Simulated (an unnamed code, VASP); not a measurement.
NaLaMnMoO6: VASP beside the unnamed code

```
Na La Mn Mo O
1.0
     0.00000    3.91342    3.91342
     3.91342    0.00000    3.91342
     3.91342    3.91342    0.00000
Na La Mn Mo O
1 1 1 1 6
Cartesian
  1.9567 1.9567 1.9567
  5.8701 5.8701 5.8701
  3.9134 3.9134 3.9134
  0.0000 0.0000 0.0000
  1.9832 3.9134 3.9134
  3.9134 3.9134 1.9832
  3.9134 1.9832 3.9134
  3.9134 5.8437 3.9134
  3.9134 3.9134 5.8437
  5.8437 3.9134 3.9134
```

Alike in both runs: task single point; functional PBE; k mesh 6 × 6 × 6; occupations fermi-dirac, width 0.05 eV; collinear spin.

|  | VASP | unnamed code |
| --- | --- | --- |
| version | VASP 6.6.1 | unnamed code |
| potentials or method | VASP PAW PBE potentials, release 64 (Na_pv, La, Mn_pv, Mo_sv, O) | unnamed-code PAW |
| plane-wave cutoff (eV) | 520 | 420 |
| valence electrons in the cell | 81 | 85 |

VASP gave:

| Item | Value |
| --- | --- |
| gap on the k mesh at the Fermi level (eV) | none |
| pressure (GPa) | -6.2 |
| rms of the force components (eV/Å) | 0.107 |
| net moment per atom (μB) | 0.13 |
| size of the moment on the site where the two differ most (μB) | 0.80 |

**Question.** Which values does the unnamed code return?

**Answer.** gap on the k mesh at the Fermi level (eV): none; pressure (GPa): -6.5; rms of the force components (eV/Å): 0.083; net moment per atom (μB): 0.13; size of the moment on the site where the two differ most (μB): 0.52.

Site moments also hang on the region over which each program counts them. Atom by atom the forces differ by 0.024 eV/Å (rms over components). A gap of «none» marks a metal or a gap that the smearing closes. VASP's potentials hold 81 valence electrons a cell and the unnamed code's 85, so a difference there can come from the potentials and not from the codes.

Neither program's run includes spin-orbit coupling.

Run times:

|  | VASP | unnamed code |
| --- | --- | --- |
| wall time | not given | 7.8 s |
| run on | 1 core | 8 threads |
| processor | Intel Xeon 8259CL | Arm Neoverse V1 |
| launch command | `mpirun -np 1 vasp_std > vasp.out` | `dft run input.yaml --threads 8 --pin off --max-ram 20480MiB --backend cpu --events-out ev --progress --plain --runs-dir out` |

Each run was timed once on a host shared with other jobs, which can slow it. A run may also have computed things that aren't shown. The unnamed code was a development build.
